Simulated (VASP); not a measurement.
Input of a VASP 6.6.1 run:

File INCAR:

```
SYSTEM = Ni
ALGO = Normal
EDIFF = 1E-6
ENCUT = 520
GGA = PE
ISIF = 2
ISMEAR = 0
ISPIN = 2
LASPH = .TRUE.
LCHARG = .FALSE.
LMAXMIX = 4
LORBIT = 11
LREAL = .FALSE.
LWAVE = .FALSE.
MAGMOM = 0.81
NBANDS = 15
NELM = 150
PREC = Accurate
SIGMA = 0.15
```

The input KPOINTS:

```
k-points
0
G
  22 22 22
  0 0 0
```

Contents of POSCAR:

```
Ni
1.0
    0.0000000000      1.7149115000      1.7414307500
    1.7149115000      0.0000000000      1.7414307500
    1.7149115000      1.7149115000      0.0000000000
Ni
1
Direct
    0.0000000000      0.0000000000      0.0000000000
```

Potentials or basis: VASP PAW PBE potentials, release 64 (Ni).

Launch:

```bash
$ cat potpaw_PBE.64/Ni/POTCAR > POTCAR
$ mpirun -np 1 vasp_std > vasp.out
```

(1) What does it give for the site moments?

(2) Estimate the net moment.

(3) Estimate the pressure.

Answers

(1) Ni +0.62 μB.

(2) 0.62 μB per cell.

(3) 14.0 GPa.

Caveat: the cell differs from its parent crystal (strain -0.030 along x and y, -0.015 along z); the cell stands under pressure.

A run of the PBE single point behind this took 1.7 min (wall time) on one MPI rank of Intel Xeon 6975P-C (Granite Rapids). The host was shared with other jobs, which can slow a run.
